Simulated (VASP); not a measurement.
# AlGa3N4 (R3m) in VASP: a series of runs, part 2 of 4

VASP 6.6.1.

## Step 3: Single point, LDA (10.84 Å³/atom)

This run uses another cell than the first one, of 10.84 Å³/atom.

File INCAR:

```
PREC = Accurate
ENCUT = 1330
EDIFF = 1E-6
ISMEAR = 0
SIGMA = 0.05
LREAL = False
LASPH = True
NELM = 120
ALGO = Normal
ISIF = 2
LWAVE = False
LCHARG = False
GGA = CA
NBANDS = 41
GGA_COMPAT = False
```

File KPOINTS:

```
Automatic mesh
0
Gamma
  6 6 6
```

File POSCAR:

```
AlGa3N4
1.0
    4.4360538796      0.2061379052      0.2061379052
    0.2061379052      4.4360538796      0.2061379052
    0.2061379052      0.2061379052      4.4360538796
Al Ga N
1 3 4
Direct
    0.0000000000      0.0000000000      0.0000000000
    0.5000000000      0.5000000000      0.0000000000
    0.5000000000      0.0000000000      0.5000000000
    0.0000000000      0.5000000000      0.5000000000
    0.7548078379      0.7548078379      0.2451921621
    0.7548078379      0.2451921621      0.7548078379
    0.2451921621      0.7548078379      0.7548078379
    0.2451921621      0.2451921621      0.2451921621
```

Potentials or basis: VASP PAW LDA potentials, release 64 (Al, Ga_d, N_h).

Started as:

```console
$ cat potpaw_LDA.64/Al/POTCAR potpaw_LDA.64/Ga_d/POTCAR potpaw_LDA.64/N_h/POTCAR > POTCAR
$ mpirun -np 1 vasp_std > vasp.out
```

OUTCAR:

```text
PREC = Accurate
   ENCUT = 1330
   EDIFF = 1E-6
   ISMEAR = 0
   LREAL = False
   LASPH = True
   NELM = 120
   ISIF = 2
   GGA = CA

 ion  position               nearest neighbor table
   1  0.000  0.000  0.000-   5 1.83   6 1.83   7 1.83   8 2.06   3 2.99   4 2.99   2 2.99   4 2.99
                             2 2.99   3 2.99
   2  0.500  0.500  0.000-   6 1.87   7 1.87   8 1.88   5 2.11   1 2.99   1 2.99
   3  0.500  0.000  0.500-   5 1.87   7 1.87   8 1.88   6 2.11   1 2.99   1 2.99
   4  0.000  0.500  0.500-   5 1.87   6 1.87   8 1.88   7 2.11   1 2.99   1 2.99
   5  0.755  0.755  0.245-   1 1.83   3 1.87   4 1.87   2 2.11
   6  0.755  0.245  0.755-   1 1.83   2 1.87   4 1.87   3 2.11
   7  0.245  0.755  0.755-   1 1.83   2 1.87   3 1.87   4 2.11
   8  0.245  0.245  0.245-   2 1.88   3 1.88   4 1.88   1 2.06

  LATTYP: Found a trigonal (rhomboedric) cell.
 ALAT       =     4.4456225317
 COS(alpha) =     0.0946879294

  Lattice vectors:

 A1 = (   4.4360538796,   0.2061379052,   0.2061379052)
 A2 = (   0.2061379052,   4.4360538796,   0.2061379052)
 A3 = (   0.2061379052,   0.2061379052,   4.4360538796)

Analysis of symmetry for initial positions (statically):
=====================================================================
 Subroutine PRICEL returns:
 Original cell was already a primitive cell.

 Routine SETGRP: Setting up the symmetry group for a
 trigonal (rhombohedral) supercell.

 Subroutine GETGRP returns: Found  6 space group operations
 (whereof  6 operations were pure point group operations)
 out of a pool of 12 trial point group operations.

The static configuration has the point symmetry C_3v.

Analysis of symmetry for dynamics (positions and initial velocities):
=====================================================================
 Subroutine PRICEL returns:
 Original cell was already a primitive cell.

 Routine SETGRP: Setting up the symmetry group for a
 trigonal (rhombohedral) supercell.

 Subroutine GETGRP returns: Found  6 space group operations
 (whereof  6 operations were pure point group operations)
 out of a pool of 12 trial point group operations.

The dynamic configuration has the point symmetry C_3v.

 Subroutine INISYM returns: Found  6 space group operations
 (whereof  6 operations are pure point group operations),
 and found     1 'primitive' translations

----------------------------------------------------------------------------------------

                                     Primitive cell

  volume of cell :      86.7472

  direct lattice vectors                    reciprocal lattice vectors
     4.436053880  0.206137905  0.206137905     0.226359744 -0.010051572 -0.010051572
     0.206137905  4.436053880  0.206137905    -0.010051572  0.226359744 -0.010051572
     0.206137905  0.206137905  4.436053880    -0.010051572 -0.010051572  0.226359744

  length of vectors
     4.445622532  4.445622532  4.445622532     0.226805648  0.226805648  0.226805648

  position of ions in fractional coordinates (direct lattice)
     0.000000000  0.000000000  0.000000000
     0.500000000  0.500000000  1.000000000
     0.500000000  1.000000000  0.500000000
     1.000000000  0.500000000  0.500000000
     0.754807838  0.754807838  0.245192162
[... 48 lines left out ...]
  0.333333  0.166667  0.000000     12.000000
[... 16 lines left out ...]
  0.500000  0.500000  0.166667      6.000000
 -0.333333  0.500000  0.166667     12.000000
 [... further k-points ...]
   k-points           NKPTS =     32   k-points in BZ     NKDIM =     32   number of bands    NBANDS=     41
   number of dos      NEDOS =    301   number of ions     NIONS =      8
   total plane-waves  NPLWV = 157464
   dimension x,y,z NGX =    54 NGY =   54 NGZ =   54
   dimension x,y,z NGXF=   108 NGYF=  108 NGZF=  108
   ions per type =               1   3   4
   NGX,Y,Z   is equivalent  to a cutoff of  20.19, 20.19, 20.19 a.u.
   NGXF,Y,Z  is equivalent  to a cutoff of  40.39, 40.39, 40.39 a.u.
 SYSTEM =  unknown system
   PREC   = accura    normal or accurate (medium, high low for compatibility)
   ISTART =      0    job   : 0-new  1-cont  2-samecut
   ICHARG =      2    charge: 1-file 2-atom 10-const
   ISPIN  =      1    spin polarized calculation?
   LNONCOLLINEAR =      F non collinear calculations
   LSORBIT =      F    spin-orbit coupling
   LASPH  =      T    aspherical Exc in radial PAW
   ENCUT  = 1330.0 eV  97.75 Ry    9.89 a.u.  13.22 13.22 13.22*2*pi/ulx,y,z
   NELM   =    120;   NELMIN=  2; NELMDL= -5     # of ELM steps
   EDIFF  = 0.1E-05   stopping-criterion for ELM
   LREAL  =      F    real-space projection
   EDIFFG = 0.1E-04   stopping-criterion for IOM
   NSW    =      0    number of steps for IOM
   IBRION =     -1    ionic relax: 0-MD 1-quasi-New 2-CG
   NFREE  =      0    steps in history (QN), initial steepest desc. (CG)
   ISIF   =      2    stress and relaxation
   ISYM   =      2    0-nonsym 1-usesym 2-fastsym
   POTIM  = 0.5000    time-step for ionic-motion
   TEBEG  =    0.0;   TEEND  =   0.0 temperature during run
   PSTRESS=    0.0 pullay stress
   NELECT =      62.0000    total number of electrons
   NUPDOWN=      -1.0000    fix difference up-down
   EMIN   =  10.00;   EMAX   =-10.00  energy-range for DOS
   EFERMI =   0.00;   METHOD = LEGACY
   ISMEAR =     0;   SIGMA  =   0.05  broadening in eV -4-tet -1-fermi 0-gaus
   EFERMI_NEDOS =   21; number of points for ismear=-14 and -15
   IALGO  =     38    algorithm
   IMIX   =      4    mixing-type and parameters
     AMIX     =   0.40;   BMIX     =  1.00
     AMIX_MAG =   1.60;   BMIX_MAG =  1.00
  volume/ion in A,a.u.               =      10.84        73.17
  Fermi-wavevector in a.u.,A,eV,Ry     =   1.463705  2.766001 29.149556  2.142432
  Thomas-Fermi vector in A             =   2.579768
   LORBIT       =      0    0 simple, 1 ext, 2 COOP (PROOUT), +10 PAW based schemes
   GGA     = CA    functional components
   LHFCALC =     F    Hartree Fock is set to
   AEXX    =    0.0000 exact exchange contribution
   IVDW    =     0    specifies the selected vdW correction
   LEPSILON=     F    determine dielectric tensor
   LRPA    =     F    only Hartree local field effects (RPA)
 non-spin polarized calculation
 Gauss-broadening in eV      SIGMA  =   0.05
  energy-cutoff  :     1330.00
  volume of cell :       86.75
 maximum number of plane-waves:      9578
 NGX is ok and might be reduce to    54

 number of electron      62.0000010 magnetization

 Free energy of the ion-electron system (eV)
  ---------------------------------------------------
  ext. energy  EPLUGINS =         0.00000000
  ---------------------------------------------------
  free energy    TOTEN  =       -56.87689252 eV

  energy without entropy =      -56.87689252  energy(sigma->0) =      -56.87689252

 E-fermi :   6.2724     XC(G=0): -12.0883

 val. band max:        6.0674079278   @ k =   0.0000   0.0000   0.0000
 cond. band min:       7.7914226044   @ k =   0.0000   0.0000   0.0000
 fundamental gap:      1.7240146766
 Fermi energy:         6.2723710397

 k-point     1 :       0.0000    0.0000    0.0000
  band No.  band energies     occupation
      1     -10.0640      2.00000
      2      -8.9033      2.00000
      3      -8.7283      2.00000
      4      -8.7283      2.00000
      5      -7.5365      2.00000
      6      -7.5072      2.00000
[... 1045 lines left out ...]
     40      15.9535      0.00000
     41      16.1492      0.00000

 [... further k-points ...]

------------------------ aborting loop because EDIFF is reached ----------------------------------------

  FORCE on cell =-STRESS in cart. coord.  units (eV):
  Direction    XX          YY          ZZ          XY          YZ          ZX
  --------------------------------------------------------------------------------------
  -------------------------------------------------------------------------------------
  Total        3.2226798      3.2226798      3.2226798     -9.4090902     -9.4090902     -9.4090902
  in kB       59.5212589     59.5212589     59.5212589   -173.7811183   -173.7811183   -173.7811183
  external PRESSURE =      59.5212589 kB  Pullay stress =       0.0000000 kB

 VOLUME and BASIS-vectors are now :
 -----------------------------------------------------------------------------
  energy-cutoff  :     1330.00
  volume of cell :       86.75
      direct lattice vectors                 reciprocal lattice vectors
     4.436053880  0.206137905  0.206137905     0.226359744 -0.010051572 -0.010051572
     0.206137905  4.436053880  0.206137905    -0.010051572  0.226359744 -0.010051572
     0.206137905  0.206137905  4.436053880    -0.010051572 -0.010051572  0.226359744

 POSITION                                       TOTAL-FORCE (eV/Angst)
 -----------------------------------------------------------------------------------
      0.00000      0.00000      0.00000         0.457053      0.457053      0.457053
      2.32110      2.32110      0.20614         0.454385      0.454385      0.454385
      2.32110      0.20614      2.32110         0.454385      0.454385      0.454385
      0.20614      2.32110      2.32110         0.454385      0.454385      0.454385
      3.55451      3.55451      1.39887        -0.415410     -0.415410     -0.423243
      3.55451      1.39887      3.55451        -0.415410     -0.423243     -0.415410
      1.39887      3.55451      3.55451        -0.423243     -0.415410     -0.415410
      1.18877      1.18877      1.18877        -0.566145     -0.566145     -0.566145
 -----------------------------------------------------------------------------------
    total drift:                               -0.000500     -0.000500     -0.000500

  FREE ENERGIE OF THE ION-ELECTRON SYSTEM (eV)
  ---------------------------------------------------
  free  energy   TOTEN  =       -56.8768925193 eV

  energy  without entropy=      -56.8768925193  energy(sigma->0) =      -56.87689252
```

It took 4.7 min on 1 thread of Intel Xeon 6975P-C (Granite Rapids), shared host; peak memory 0.56 GiB.

What came out:

| Item | Value |
| --- | --- |
| Free energy | -56.8769 eV |
| Pressure | 6.0 GPa |
| Largest force | 0.981 eV/Å |
| Band gap on the k mesh | 1.72 eV |

Forces on the atoms (eV/Å):
```
Al   0.457  0.457  0.457
Ga   0.454  0.454  0.454
Ga   0.454  0.454  0.454
Ga   0.454  0.454  0.454
N   -0.415 -0.415 -0.423
N   -0.415 -0.423 -0.415
N   -0.423 -0.415 -0.415
N   -0.566 -0.566 -0.566
```

Caveat: the cell stands under pressure.

(Part 2 of 4 ends here.)
